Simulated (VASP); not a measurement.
A run of VASP 6.6.1:

Contents of INCAR:

```
SYSTEM = ReBr2
ALGO = Normal ; EDIFF = 1E-6
ENCUT = 520 ; GGA = PE
ISIF = 2 ; ISMEAR = 0
ISPIN = 2 ; LASPH = .TRUE.
LCHARG = .FALSE. ; LMAXMIX = 4
LORBIT = 11 ; LREAL = .FALSE.
LWAVE = .FALSE. ; MAGMOM = 1 0 0
NBANDS = 22 ; NELM = 150
PREC = Accurate ; SIGMA = 0.1
```

KPOINTS

```
k-points
0
G
  6 6 6
  0 0 0
```

The input POSCAR:

```
ReBr2
1.0
    0.0000000000      3.3036017299      3.3036017299
    3.3036017299      0.0000000000      3.3036017299
    3.3036017299      3.3036017299      0.0000000000
Re Br
1 2
Direct
    0.0000000000      0.0000000000      0.0000000000
    0.2500000000      0.2500000000      0.2500000000
    0.7500000000      0.7500000000      0.7500000000
```

Potentials or basis: VASP PAW PBE potentials, release 64 (Re, Br).

The run is started by

```sh
$ cat potpaw_PBE.64/Re/POTCAR potpaw_PBE.64/Br/POTCAR > POTCAR
$ mpirun -np 1 vasp_std > vasp.out
```

Hardware: 1 thread of Intel Xeon 8259CL, with other jobs on the host.

Task: How long does it take, and how much memory?

Result: Run time: 2.1 min on 1 thread of Intel Xeon 8259CL, on a shared host, peak memory 0.25 GiB. Counts: scf iterations 14, k points 16.
